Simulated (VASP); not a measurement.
# HfO2 in VASP: notebook, part 2 of 2

VASP 6.6.1. Earlier steps stand in the parts before.

### 4 Single point, PBE+D3(BJ)

This run uses another cell than the first one.

The input, INCAR:

```
SYSTEM = HfO2
ALGO = Normal
DIPOL = 0.5 0.5 0.500
EDIFF = 1E-6
ENCUT = 520
GGA = PE
GGA_COMPAT = .False.
IDIPOL = 3
ISIF = 2
ISMEAR = 0
IVDW = 12
LASPH = .True.
LCHARG = .False.
LDIPOL = .True.
LREAL = .False.
LWAVE = .False.
NBANDS = 18
NELM = 120
NELMDL = -8
PREC = Accurate
SIGMA = 0.02
```

The input, KPOINTS:

```
k-points
0
Gamma
  9 9 1
  0 0 0
```

The input, POSCAR:

```
HfO2
1.0
    3.5020000000      0.0000000000      0.0000000000
   -1.7510000000      3.0328209641      0.0000000000
    0.0000000000      0.0000000000     32.0000000000
Hf O
1 2
Direct
    0.0000000000      0.0000000000      0.5000000000
    0.3333333333      0.6666666667      0.5325312500
    0.6666666667      0.3333333333      0.4674687500
```

Potentials or basis: VASP PAW PBE potentials, release 64 (Hf_pv, O).

Launch:

```
$ cat potpaw_PBE.64/Hf_pv/POTCAR potpaw_PBE.64/O/POTCAR > POTCAR
$ mpirun -np 1 vasp_std > vasp.out
```

OUTCAR:

```text
SYSTEM = HfO2
   EDIFF = 1E-6
   ENCUT = 520
   GGA = PE
   ISIF = 2
   ISMEAR = 0
   IVDW = 12
   LASPH = .True.
   LREAL = .False.
   NELM = 120
   NELMDL = -8
   PREC = Accurate
 IVDW          = 12

 ion  position               nearest neighbor table
   1  0.000  0.000  0.500-   2 2.27   3 2.27   3 2.27   2 2.27   3 2.27   2 2.27
   2  0.333  0.667  0.533-   1 2.27   1 2.27   1 2.27
   3  0.667  0.333  0.467-   1 2.27   1 2.27   1 2.27

  LATTYP: Found a hexagonal cell.
 ALAT       =     3.5020000000
 C/A-ratio  =     9.1376356368

  Lattice vectors:

 A1 = (   3.5020000000,   0.0000000000,   0.0000000000)
 A2 = (  -1.7510000000,   3.0328209641,   0.0000000000)
 A3 = (   0.0000000000,   0.0000000000,  32.0000000000)

Analysis of symmetry for initial positions (statically):
=====================================================================
 Subroutine PRICEL returns:
 Original cell was already a primitive cell.

 Routine SETGRP: Setting up the symmetry group for a
 hexagonal supercell.

 Subroutine GETGRP returns: Found 12 space group operations
 (whereof 12 operations were pure point group operations)
 out of a pool of 24 trial point group operations.

The static configuration has the point symmetry D_3d.

Analysis of symmetry for dynamics (positions and initial velocities):
=====================================================================
 Subroutine PRICEL returns:
 Original cell was already a primitive cell.

 Routine SETGRP: Setting up the symmetry group for a
 hexagonal supercell.

 Subroutine GETGRP returns: Found 12 space group operations
 (whereof 12 operations were pure point group operations)
 out of a pool of 24 trial point group operations.

The dynamic configuration has the point symmetry D_3d.

 Subroutine INISYM returns: Found 12 space group operations
 (whereof 12 operations are pure point group operations),
 and found     1 'primitive' translations

----------------------------------------------------------------------------------------

                                     Primitive cell

  volume of cell :     339.8700

  direct lattice vectors                    reciprocal lattice vectors
     3.502000000  0.000000000  0.000000000     0.285551114  0.164863012  0.000000000
    -1.751000000  3.032820964  0.000000000     0.000000000  0.329726025  0.000000000
     0.000000000  0.000000000 32.000000000     0.000000000  0.000000000  0.031250000

  length of vectors
     3.502000000  3.502000000 32.000000000     0.329726025  0.329726025  0.031250000

  position of ions in fractional coordinates (direct lattice)
     0.000000000  0.000000000  0.500000000
     0.333333333  0.666666667  0.532531250
     0.666666667  0.333333333  0.467468750

  ion indices of the primitive-cell ions
   primitive index   ion index
                 1           1
                 2           2
                 3           3

----------------------------------------------------------------------------------------

 KPOINTS: k-points

Automatic generation of k-mesh.
 Grid dimensions read from file:
 generate k-points for:    9    9    1

 Generating k-lattice:

  Cartesian coordinates                     Fractional coordinates (reciprocal lattice)
[... 24 lines left out ...]
  0.333333  0.111111  0.000000     12.000000
  0.444444  0.111111  0.000000      6.000000
  0.222222  0.222222  0.000000      6.000000
  0.333333  0.222222  0.000000     12.000000
  0.333333  0.333333  0.000000      2.000000
   k-points           NKPTS =     12   k-points in BZ     NKDIM =     12   number of bands    NBANDS=     18
   number of dos      NEDOS =    301   number of ions     NIONS =      3
   total plane-waves  NPLWV = 188160
   dimension x,y,z NGX =    28 NGY =   28 NGZ =  240
   dimension x,y,z NGXF=    56 NGYF=   56 NGZF=  480
   ions per type =               1   2
   NGX,Y,Z   is equivalent  to a cutoff of  13.29, 13.29, 12.47 a.u.
   NGXF,Y,Z  is equivalent  to a cutoff of  26.58, 26.58, 24.94 a.u.
 SYSTEM =  HfO2
   PREC   = accura    normal or accurate (medium, high low for compatibility)
   ISTART =      0    job   : 0-new  1-cont  2-samecut
   ICHARG =      2    charge: 1-file 2-atom 10-const
   ISPIN  =      1    spin polarized calculation?
   LNONCOLLINEAR =      F non collinear calculations
   LSORBIT =      F    spin-orbit coupling
   LASPH  =      T    aspherical Exc in radial PAW
   ENCUT  =  520.0 eV  38.22 Ry    6.18 a.u.   6.51  6.51 59.50*2*pi/ulx,y,z
   NELM   =    120;   NELMIN=  2; NELMDL= -8     # of ELM steps
   EDIFF  = 0.1E-05   stopping-criterion for ELM
   LREAL  =      F    real-space projection
   EDIFFG = 0.1E-04   stopping-criterion for IOM
   NSW    =      0    number of steps for IOM
   IBRION =     -1    ionic relax: 0-MD 1-quasi-New 2-CG
   NFREE  =      0    steps in history (QN), initial steepest desc. (CG)
   ISIF   =      2    stress and relaxation
   ISYM   =      2    0-nonsym 1-usesym 2-fastsym
   POTIM  = 0.5000    time-step for ionic-motion
   TEBEG  =    0.0;   TEEND  =   0.0 temperature during run
   PSTRESS=    0.0 pullay stress
   NELECT =      22.0000    total number of electrons
   NUPDOWN=      -1.0000    fix difference up-down
   EMIN   =  10.00;   EMAX   =-10.00  energy-range for DOS
   EFERMI =   0.00;   METHOD = LEGACY
   ISMEAR =     0;   SIGMA  =   0.02  broadening in eV -4-tet -1-fermi 0-gaus
   EFERMI_NEDOS =   21; number of points for ismear=-14 and -15
   IALGO  =     38    algorithm
   IMIX   =      4    mixing-type and parameters
     AMIX     =   0.40;   BMIX     =  1.00
     AMIX_MAG =   1.60;   BMIX_MAG =  1.00
  volume/ion in A,a.u.               =     113.29       764.52
  Fermi-wavevector in a.u.,A,eV,Ry     =   0.657322  1.242158  5.878697  0.432072
  Thomas-Fermi vector in A             =   1.728793
   LORBIT       =      0    0 simple, 1 ext, 2 COOP (PROOUT), +10 PAW based schemes
   GGA     = PE    functional components
   LHFCALC =     F    Hartree Fock is set to
   AEXX    =    0.0000 exact exchange contribution
   IVDW    =    12    specifies the selected vdW correction
   LEPSILON=     F    determine dielectric tensor
   LRPA    =     F    only Hartree local field effects (RPA)
 non-spin polarized calculation
 Gauss-broadening in eV      SIGMA  =   0.02
  energy-cutoff  :      520.00
  volume of cell :      339.87
 maximum number of plane-waves:      9239
 NGX is ok and might be reduce to    28
   NGX = 13   NGY = 13   NGZ =119

 number of electron      22.0000001 magnetization

 dipolmoment           0.000000      0.000000     -0.000000 electrons x Angstroem

 Free energy of the ion-electron system (eV)
  ---------------------------------------------------
  ext. energy  EPLUGINS =         0.00000000
  ---------------------------------------------------
  free energy    TOTEN  =       -28.71792630 eV

  energy without entropy =      -28.71792630  energy(sigma->0) =      -28.71792630

 E-fermi :  -6.4807     XC(G=0):  -1.6751

 val. band max:       -6.6570966909   @ k =   0.2222   0.1111   0.0000
 cond. band min:      -2.7622375370   @ k =   0.4444   0.0000   0.0000
 fundamental gap:      3.8948591539
 Fermi energy:        -6.4807384527

 k-point     1 :       0.0000    0.0000    0.0000
  band No.  band energies     occupation
      1     -36.9060      2.00000
      2     -36.5631      2.00000
      3     -36.5631      2.00000
      4     -22.9505      2.00000
      5     -21.8261      2.00000
      6      -9.4668      2.00000
[... 229 lines left out ...]
      5     -22.1464      2.00000
      6      -9.2648      2.00000
[... 10 lines left out ...]
     17       4.2672      0.00000
     18       4.6633      0.00000

------------------------ aborting loop because EDIFF is reached ----------------------------------------

 vacuum level on the upper side and lower side of the slab       (xc-potential included)        -0.007        -0.007

 Edisp (eV)   -0.26872

 E8    (eV) :    -0.1212

  FORCE on cell =-STRESS in cart. coord.  units (eV):
  Direction    XX          YY          ZZ          XY          YZ          ZX
  --------------------------------------------------------------------------------------
  -------------------------------------------------------------------------------------
  Total     -11.07693   -11.07693    -4.91751     0.00000     0.00000     0.00000
  in kB     -52.21764   -52.21764   -23.18156     0.00000     0.00000     0.00000
  external pressure =      -42.54 kB  Pullay stress =        0.00 kB

 VOLUME and BASIS-vectors are now :
 -----------------------------------------------------------------------------
  energy-cutoff  :      520.00
  volume of cell :      339.87
      direct lattice vectors                 reciprocal lattice vectors
     3.502000000  0.000000000  0.000000000     0.285551114  0.164863012  0.000000000
    -1.751000000  3.032820964  0.000000000     0.000000000  0.329726025  0.000000000
     0.000000000  0.000000000 32.000000000     0.000000000  0.000000000  0.031250000

 POSITION                                       TOTAL-FORCE (eV/Angst)
 -----------------------------------------------------------------------------------
      0.00000      0.00000     16.00000        -0.000000      0.000000      0.000000
     -0.00000      2.02188     17.04100        -0.000000      0.000000     -2.340602
      1.75100      1.01094     14.95900         0.000000     -0.000000      2.340602
 -----------------------------------------------------------------------------------
    total drift:                                0.000000      0.000000      0.000000

  FREE ENERGIE OF THE ION-ELECTRON SYSTEM (eV)
  ---------------------------------------------------
  free  energy   TOTEN  =       -28.9866481160 eV

  energy  without entropy=      -28.9866481160  energy(sigma->0) =      -28.98664812

 vacuum level on the upper side and lower side of the slab         1.153         1.153
```

It took 2.4 min on 1 thread of Intel Xeon 8481C, shared host; peak memory 0.49 GiB.

Results:

```
Free energy                : -28.9866 eV
Largest force              : 2.341 eV/Å
Band gap on the k mesh     : 3.89 eV (least direct gap 4.04 eV)
Dispersion energy per atom : -0.090 eV
```

Forces in eV/Å, atoms in the order of the input:
```
Hf   0.000  0.000  0.000
O    0.000  0.000 -2.341
O    0.000  0.000  2.341
```

Caveat: spin-orbit coupling is left out, which moves the levels of the heavy elements.

### 5 Single point, PBE+D3(BJ)

This run uses another cell than the first one.

The input, INCAR:

```
SYSTEM = HfO2
PREC = Accurate ; ENCUT = 520
EDIFF = 1E-6 ; ISMEAR = 0
SIGMA = 0.02 ; LREAL = .False.
LASPH = .True. ; NELM = 120
ALGO = Normal ; ISIF = 2
LWAVE = .False. ; LCHARG = .False.
LDIPOL = .True. ; IDIPOL = 3
DIPOL = 0.5 0.5 0.500 ; GGA = PE
IVDW = 12 ; NBANDS = 18
GGA_COMPAT = .False. ; NELMDL = -8
```

The input, KPOINTS:

```
regular mesh
0
Gamma
  9 9 1
  0 0 0
```

The input, POSCAR:

```
HfO2
1.0
    3.2430000000      0.0000000000      0.0000000000
   -1.6215000000      2.8085203845      0.0000000000
    0.0000000000      0.0000000000     32.0000000000
Hf O
1 2
Direct
    0.0000000000      0.0000000000      0.5000000000
    0.3333333333      0.6666666667      0.5283125000
    0.6666666667      0.3333333333      0.4716875000
```

Potentials or basis: VASP PAW PBE potentials, release 64 (Hf_pv, O).

Launch:

```
$ cat potpaw_PBE.64/Hf_pv/POTCAR potpaw_PBE.64/O/POTCAR > POTCAR
$ mpirun -np 1 vasp_std > vasp.out
```

OUTCAR:

```text
SYSTEM = HfO2
   PREC = Accurate
   ENCUT = 520
   EDIFF = 1E-6
   ISMEAR = 0
   LREAL = .False.
   LASPH = .True.
   NELM = 120
   ISIF = 2
   GGA = PE
   IVDW = 12
   NELMDL = -8
 IVDW          = 12

 ion  position               nearest neighbor table
   1  0.000  0.000  0.500-   2 2.08   3 2.08   3 2.08   2 2.08   3 2.08   2 2.08
   2  0.333  0.667  0.528-   1 2.08   1 2.08   1 2.08
   3  0.667  0.333  0.472-   1 2.08   1 2.08   1 2.08

  LATTYP: Found a hexagonal cell.
 ALAT       =     3.2430000000
 C/A-ratio  =     9.8674067222

  Lattice vectors:

 A1 = (   3.2430000000,   0.0000000000,   0.0000000000)
 A2 = (  -1.6215000000,   2.8085203845,   0.0000000000)
 A3 = (   0.0000000000,   0.0000000000,  32.0000000000)

Analysis of symmetry for initial positions (statically):
=====================================================================
 Subroutine PRICEL returns:
 Original cell was already a primitive cell.

 Routine SETGRP: Setting up the symmetry group for a
 hexagonal supercell.

 Subroutine GETGRP returns: Found 12 space group operations
 (whereof 12 operations were pure point group operations)
 out of a pool of 24 trial point group operations.

The static configuration has the point symmetry D_3d.

Analysis of symmetry for dynamics (positions and initial velocities):
=====================================================================
 Subroutine PRICEL returns:
 Original cell was already a primitive cell.

 Routine SETGRP: Setting up the symmetry group for a
 hexagonal supercell.

 Subroutine GETGRP returns: Found 12 space group operations
 (whereof 12 operations were pure point group operations)
 out of a pool of 24 trial point group operations.

The dynamic configuration has the point symmetry D_3d.

 Subroutine INISYM returns: Found 12 space group operations
 (whereof 12 operations are pure point group operations),
 and found     1 'primitive' translations

----------------------------------------------------------------------------------------

[... 108 lines left out ...]
   AEXX    =    0.0000 exact exchange contribution
   IVDW    =    12    specifies the selected vdW correction
   LEPSILON=     F    determine dielectric tensor
   LRPA    =     F    only Hartree local field effects (RPA)
 non-spin polarized calculation
 Gauss-broadening in eV      SIGMA  =   0.02
  energy-cutoff  :      520.00
  volume of cell :      291.46
 maximum number of plane-waves:      7944
   NGX = 13   NGY = 13   NGZ =119

 dipolmoment           0.000000      0.000000      0.000000 electrons x Angstroem

 number of electron      22.0000012 magnetization

 dipolmoment           0.000000      0.000000     -0.000000 electrons x Angstroem

 Free energy of the ion-electron system (eV)
  ---------------------------------------------------
  ext. energy  EPLUGINS =         0.00000000
  ---------------------------------------------------
  free energy    TOTEN  =       -29.78261493 eV

  energy without entropy =      -29.78261493  energy(sigma->0) =      -29.78261493

 E-fermi :  -6.2479     XC(G=0):  -1.7400

 val. band max:       -6.4307728331   @ k =   0.2222   0.1111   0.0000
 cond. band min:      -1.4332581751   @ k =   0.3333   0.3333   0.0000
 fundamental gap:      4.9975146580
 Fermi energy:        -6.2478583671

 k-point     1 :       0.0000    0.0000    0.0000
  band No.  band energies     occupation
      1     -35.3857      2.00000
      2     -34.8852      2.00000
      3     -34.8852      2.00000
      4     -23.7050      2.00000
      5     -21.5921      2.00000
      6     -10.3201      2.00000
[... 229 lines left out ...]
      5     -22.1901      2.00000
      6      -9.5236      2.00000
[... 10 lines left out ...]
     17       5.3432      0.00000
     18       6.2279      0.00000

------------------------ aborting loop because EDIFF is reached ----------------------------------------

 vacuum level on the upper side and lower side of the slab       (xc-potential included)        -0.007        -0.007

 Edisp (eV)   -0.32281

 E8    (eV) :    -0.1458

  FORCE on cell =-STRESS in cart. coord.  units (eV):
  Direction    XX          YY          ZZ          XY          YZ          ZX
  --------------------------------------------------------------------------------------
  -------------------------------------------------------------------------------------
  Total       1.11390     1.11390     1.74805     0.00000     0.00000     0.00000
  in kB       6.12325     6.12325     9.60925     0.00000     0.00000     0.00000
  external pressure =        7.29 kB  Pullay stress =        0.00 kB

 VOLUME and BASIS-vectors are now :
 -----------------------------------------------------------------------------
  energy-cutoff  :      520.00
  volume of cell :      291.46
      direct lattice vectors                 reciprocal lattice vectors
     3.243000000  0.000000000  0.000000000     0.308356460  0.178029685  0.000000000
    -1.621500000  2.808520384  0.000000000     0.000000000  0.356059370  0.000000000
     0.000000000  0.000000000 32.000000000     0.000000000  0.000000000  0.031250000

 POSITION                                       TOTAL-FORCE (eV/Angst)
 -----------------------------------------------------------------------------------
      0.00000      0.00000     16.00000         0.000000      0.000000      0.000000
     -0.00000      1.87235     16.90600        -0.000000      0.000000      0.991062
      1.62150      0.93617     15.09400         0.000000     -0.000000     -0.991062
 -----------------------------------------------------------------------------------
    total drift:                                0.000000      0.000000     -0.000000

  FREE ENERGIE OF THE ION-ELECTRON SYSTEM (eV)
  ---------------------------------------------------
  free  energy   TOTEN  =       -30.1054220885 eV

  energy  without entropy=      -30.1054220885  energy(sigma->0) =      -30.10542209

 vacuum level on the upper side and lower side of the slab         1.211         1.211
```

Run time: 83 s. Hardware: 1 thread of Intel Xeon (Emerald Rapids), shared host; peak memory 0.4 GiB.

Results:

```
Free energy                : -30.1054 eV
Largest force              : 0.991 eV/Å
Band gap on the k mesh     : 5.00 eV (least direct gap 5.40 eV)
Dispersion energy per atom : -0.108 eV
```

Forces in eV/Å, atoms in the order of the input:
```
Hf   0.000  0.000  0.000
O    0.000  0.000  0.991
O    0.000  0.000 -0.991
```

Caveat: spin-orbit coupling is left out, which moves the levels of the heavy elements.

### 6 The runs side by side

```csv
cell,gap on the mesh (eV),largest force (eV/Å)
"a = 3.156, b = 3.156, c = 32.000 Å, angles 90.0, 90.0, 120.0°, 3 atoms, atomic positions A",5.36,1.94
"a = 3.329, b = 3.329, c = 32.000 Å, angles 90.0, 90.0, 120.0°, 3 atoms, atomic positions B",4.65,0.80
"a = 3.502, b = 3.502, c = 32.000 Å, angles 90.0, 90.0, 120.0°, 3 atoms, atomic positions C",3.89,2.34
"a = 3.243, b = 3.243, c = 32.000 Å, angles 90.0, 90.0, 120.0°, 3 atoms, atomic positions A",5.00,0.99
```

Alike in all rows: task single point; level PBE+D3(BJ); potentials or basis VASP PAW PBE potentials, release 64 (Hf_pv, O); no spin polarisation; k mesh 9 × 9 × 1; cutoff (eV) 520; smearing gaussian 0.02 eV.

Caveats: spin-orbit coupling is left out, which moves the levels of the heavy elements.

Absolute energies hang on the potentials; compare differences alone.
